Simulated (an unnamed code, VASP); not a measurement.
# Hg in VASP and in the unnamed code

```
CELL_PARAMETERS angstrom
1.96085 1.13210 2.02211
-1.96085 1.13210 2.02211
0.00000 -2.26419 2.02211
ATOMIC_POSITIONS crystal
Hg 0.00000 0.00000 0.00000
```

Alike in both runs: functional r2SCAN; k mesh 12 × 12 × 12; occupations gaussian, width 0.1 eV; no spin polarisation.

The unnamed code relaxed the structure, and its values are those at the end. VASP's run is a single point on that final structure, the one shown.

|  | VASP | unnamed code |
| --- | --- | --- |
| version | VASP 6.6.1 | unnamed code |
| potentials or method | VASP PAW PBE potentials, release 64 (Hg) | scalar-relativistic, plane waves, PAW |
| plane-wave cutoff (eV) | 520 | 500 |
| valence electrons in the cell | 12 | 20 |

```csv
,VASP,unnamed code,unnamed code less VASP
gap on the k mesh at the Fermi level (eV),none,none,-
pressure (GPa),0.4,0.0,-0.35
```

VASP's potentials were made for PBE, not for r2SCAN. A gap of «none» marks a metal or a gap that the smearing closes. The functional is the same, so the differences come from potentials, cutoffs and numerics. VASP's potentials hold 12 valence electrons a cell and the unnamed code's 20, so a difference there can come from the potentials and not from the codes.

Spin-orbit coupling is off throughout.

Cost of the runs:

|  | VASP | unnamed code |
| --- | --- | --- |
| wall time | not given | 46 s |
| run on | 1 core | 1 thread |
| processor | Intel Xeon 8259CL | Arm Neoverse V1 |
| launch command | `mpirun -np 1 vasp_std > vasp.out` | `dft run input.yaml --threads 1 --pin off --max-ram 2560MiB --backend cpu --events-out ev --progress --plain --runs-dir out` |

Each time is that of a single run on a shared host, so it is rough. The unnamed code's time covers its whole relaxation, of 5 steps. The unnamed code was a development build. These times show the scale of the cost.
